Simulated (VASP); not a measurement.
Input of a VASP 6.6.1 run:

INCAR

```
ALGO = Normal
DIPOL = 0.5 0.5 0.645
EDIFF = 1E-6
ENCUT = 400
GGA = PS
GGA_COMPAT = False
IDIPOL = 3
ISIF = 2
ISMEAR = 0
IVDW = 13
LASPH = True
LCHARG = False
LDIPOL = True
LREAL = False
LWAVE = False
NBANDS = 20
NELM = 120
NELMDL = -8
PREC = Accurate
SIGMA = 0.04
```

The input KPOINTS:

```
k-points
0
Gamma
  12 12 1
```

File POSCAR:

```
WSe2
1.0
    3.2499138488      0.0000000000      0.0000000000
   -1.6249569244      2.8145079532      0.0000000000
    0.0000000000      0.0000000000     25.3512758847
Se W
2 1
Direct
    0.3333333333      0.6666666667      0.5776927381
    0.3333333333      0.6666666667      0.7111176767
    0.6666666667      0.3333333333      0.6449654616
```

Potentials or basis: VASP PAW PBE potentials, release 64 (Se, W_sv).

The run is started by

```sh
$ cat potpaw_PBE.64/Se/POTCAR potpaw_PBE.64/W_sv/POTCAR > POTCAR
$ mpirun -np 1 vasp_std > vasp.out
```

Estimate the dispersion energy per atom.

-0.194 eV.

Predict the band gap on the k mesh.

1.61 eV (least direct gap 1.80 eV).

Predict the largest force.

0.420 eV/Å.

Forces on the atoms (eV/Å):
```
Se   0.000  0.000  0.382
Se   0.000  0.000  0.037
W    0.000  0.000 -0.420
```

Caveat: the PAW data sets were made with another functional, which shifts forces and pressure a little; spin-orbit coupling is left out, which moves the levels of the heavy elements.

The PBEsol+D4 single point behind this (3 atoms in its input) needed 1.9 min on one MPI rank of Intel Xeon (Emerald Rapids). The host was shared with other jobs, which can slow a run.
